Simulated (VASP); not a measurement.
A run of VASP 6.6.1 is set up as follows.

INCAR

```
SYSTEM = Bi
  PREC = Accurate
  ENCUT = 500
  EDIFF = 1E-6
  ISMEAR = -1
  SIGMA = 0.08
  LREAL = .False.
  LASPH = .True.
  NELM = 120
  ALGO = Normal
  ISIF = 2
  LWAVE = .False.
  LCHARG = .False.
  GGA = PS
  NBANDS = 14
  GGA_COMPAT = .False.
```

File KPOINTS:

```
Automatic mesh
0
Gamma
  14 14 14
  0 0 0
```

POSCAR

```
Bi
1.0
   -1.8798051407      1.8798051407      1.8798051407
    1.8798051407     -1.8798051407      1.8798051407
    1.8798051407      1.8798051407     -1.8798051407
Bi
1
Direct
    0.0000000000      0.0000000000      0.0000000000
```

Potentials or basis: VASP PAW PBE potentials, release 64 (Bi_d).

Command:

```bash
$ cat potpaw_PBE.64/Bi_d/POTCAR > POTCAR
$ mpirun -np 1 vasp_std > vasp.out
```

**Question.** Estimate the band gap on the k mesh.

**Answer.** Zero (an odd number of electrons rules out a gap without spin polarisation).

**Question.** What does it give for the pressure?

**Answer.** 9.5 GPa.

Caveat: the cell stands under pressure; the PAW data sets were made with another functional, which shifts forces and pressure a little; spin-orbit coupling is left out, which moves the levels of the heavy elements.

Timing: the PBEsol single point behind this took 30 s on one MPI rank of Intel Xeon 8481C. The host was shared with other jobs.
